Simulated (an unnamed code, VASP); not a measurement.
**One calculation of AlN, two programs**

```
Al N
1.0
    -3.08862    0.00000    0.00000
    -1.54431   -2.67482    0.00000
    -0.12869   -0.22290    9.58717
Al N
4 4
Direct
  0.33333 0.25560 0.93281
  0.33333 0.29857 0.41717
  0.66667 0.65339 0.15935
  0.66667 0.61042 0.67499
  0.33333 0.32513 0.09848
  0.33333 0.28216 0.61412
  0.66667 0.63697 0.35630
  0.66667 0.59400 0.87195
```

Alike in both runs: task single point; functional LDA; k mesh 8 × 8 × 3; occupations gaussian, width 0.05 eV; no spin polarisation.

|  | VASP | unnamed code |
| --- | --- | --- |
| version | VASP 6.6.1 | unnamed code |
| potentials or method | VASP PAW LDA potentials, release 64 (Al, N) | scalar-relativistic, plane waves, PAW |
| plane-wave cutoff (eV) | 520 | 520 |
| valence electrons in the cell | 32 | 32 |

The unnamed code gave:

* gap on the k mesh at the Fermi level (eV): 4.40
* least direct gap on the mesh (eV): 4.40
* pressure (GPa): 10.2
* traceless stress, the component that is largest in VASP (GPa): 16.94
* rms of the force components (eV/Å): 2.210

Q: Which values does VASP return?

A: gap on the k mesh at the Fermi level (eV): 4.41; least direct gap on the mesh (eV): 4.41; pressure (GPa): 11.1; traceless stress, the component that is largest in VASP (GPa): 17.26; rms of the force components (eV/Å): 2.247.

The unnamed code warns that its potentials were made for another functional, while VASP's fit it. LDA's correlation is that of Perdew and Zunger in VASP and of Perdew and Wang (1992) in the unnamed code. Atom by atom the forces differ by 0.038 eV/Å (rms over components).

Run times:

|  | VASP | unnamed code |
| --- | --- | --- |
| wall time | not given | 20 s |
| run on | 1 core | 2 threads |
| processor | Intel Xeon Platinum 8488C (Sapphire Rapids) | Arm Neoverse N1 |
| launch command | `mpirun -np 1 vasp_std > vasp.out` | `dft run input.yaml --threads 2 --pin off --max-ram 4096MiB --backend cpu --events-out ev --progress --plain --runs-dir out` |

Each run was timed once on a host shared with other jobs, which can slow it. A time includes anything else that the run computed. The unnamed code was a development build. These times show the scale of the cost.
